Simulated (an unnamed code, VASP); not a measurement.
**TiGe8Mo3 in VASP and in the unnamed code**

INCAR

```
PREC     = Accurate       # precision mode
ENCUT    = 600            # plane-wave cutoff, eV
EDIFF    = 1E-7           # SCF threshold, eV
ISMEAR   = 0              # smearing method
SIGMA    = 0.2            # smearing width, eV
LREAL    = F              # projectors in reciprocal space
LASPH    = T              # aspherical terms in the spheres
NELM     = 60             # most SCF steps
ALGO     = Normal         # electronic algorithm
ISIF     = 3              # what is computed and relaxed
LWAVE    = F              # write WAVECAR
LCHARG   = F              # write CHGCAR
GGA      = PE             # functional
IBRION   = 2              # ionic algorithm
NSW      = 80             # ionic steps
EDIFFG   = -0.025         # ionic threshold
KPAR     = 4
```

The input KPOINTS:

```
regular mesh
0
Gamma
  6 4 4
```

The input POSCAR:

```
TiGe8Mo3
1.0
    3.2489185739     -0.0169367158      0.0224666966
   -0.0340038574      6.5606803990     -0.0591465673
    0.0563638984     -0.0739081550      8.3229097559
Ti Ge Mo
1 8 3
Direct
    0.6009997277      0.5184075094      0.4858244074
   -0.0323942906      0.7653604750      0.6545678748
    0.4690003957      0.0000792177      0.1968424414
    0.0456642359      0.2556682556      0.6639216367
    0.4389746817      0.4594506502      0.1261784866
   -0.0337482081      0.7868884495      0.3469340031
    0.4920332543     -0.0021490357      0.8292600673
    0.0563295429      0.2575805433      0.3393748344
    0.5005951415      0.4864127584      0.8507059215
    0.0391039405      0.7373519747      0.0194299032
    0.4539892375     -0.0237538107      0.4855554656
   -0.0305476590      0.2587030127      0.0014049582
```

Input for the unnamed code:

```yaml
crystal:
  lattice:
    - [3.2489185739, -0.0169367158, 0.0224666966]
    - [-0.0340038574, 6.560680399, -0.0591465673]
    - [0.0563638984, -0.073908155, 8.3229097559]
  atoms:
    - { symbol: Ti, position: [0.6009997277, 0.5184075094, 0.4858244074] }
    - { symbol: Ge, position: [-0.0323942906, 0.765360475, 0.6545678748] }
    - { symbol: Ge, position: [0.4690003957, 7.92177e-05, 0.1968424414] }
    - { symbol: Ge, position: [0.0456642359, 0.2556682556, 0.6639216367] }
    - { symbol: Ge, position: [0.4389746817, 0.4594506502, 0.1261784866] }
    - { symbol: Ge, position: [-0.0337482081, 0.7868884495, 0.3469340031] }
    - { symbol: Ge, position: [0.4920332543, -0.0021490357, 0.8292600673] }
    - { symbol: Ge, position: [0.0563295429, 0.2575805433, 0.3393748344] }
    - { symbol: Ge, position: [0.5005951415, 0.4864127584, 0.8507059215] }
    - { symbol: Mo, position: [0.0391039405, 0.7373519747, 0.0194299032] }
    - { symbol: Mo, position: [0.4539892375, -0.0237538107, 0.4855554656] }
    - { symbol: Mo, position: [-0.030547659, 0.2587030127, 0.0014049582] }
basis:
  ecutwfc: 420
kpoints:
  mp_grid: { grid: [6, 4, 4] }
hamiltonian:
  xc: pbe
scf:
  occupations: { method: gaussian, width: 0.2 }
  lower_state_search: "off"
output:
  forces: true
  stress: true
  eigenvalues: true
relax:
  adjacent_minimum: "off"
  f_tol: 0.025
  max_steps: 60
  cell: { stress_tol: 0.25 }
```

Change from the starting cell: cell x1, atoms moved at random (sigma 0.15 Å) and cell strained at random (1.5 %), then relaxed without symmetry.

Alike in both runs: task relaxation of cell and atoms; functional PBE; k mesh 6 × 4 × 4; occupations gaussian, width 0.2 eV; no spin polarisation.

```csv
,VASP,unnamed code
version,VASP 6.6.1,unnamed code
potentials or method,"VASP PAW PBE potentials, release 64 (Ti_sv, Ge_d, Mo_sv)","scalar-relativistic, plane waves, PAW"
plane-wave cutoff (eV),600,420
valence electrons in the cell,166,166
```

VASP gave:

```
gap on the k mesh at the Fermi level, each at its own relaxed structure (eV)  : none
relaxed volume (Å³/atom)                                                      : 15.59
relaxed length of the cell vector where the two differ most in proportion (Å) : 8.376
```

**Question.** What did the unnamed code give for the same quantities?

**Answer.** gap on the k mesh at the Fermi level, each at its own relaxed structure (eV): none; relaxed volume (Å³/atom): 15.58; relaxed length of the cell vector where the two differ most in proportion (Å): 8.372.

A gap of «none» marks a metal or a gap that the smearing closes.

Run times:

|  | VASP | unnamed code |
| --- | --- | --- |
| wall time | not given | 240 s |
| run on | 4 cores (one MPI rank each) | 4 threads |
| processor | Intel Xeon 6975P-C (Granite Rapids) | Arm Neoverse V1 |
| launch command | `mpirun -np 4 vasp_std > vasp.out` | `dft run input.yaml --threads 4 --pin off --max-ram 8192MiB --backend cpu --events-out ev --progress --plain --runs-dir out` |

Each run was timed once on a shared host, so it is rough. The unnamed code's time covers its whole relaxation, of 7 steps. The unnamed code was a development build.
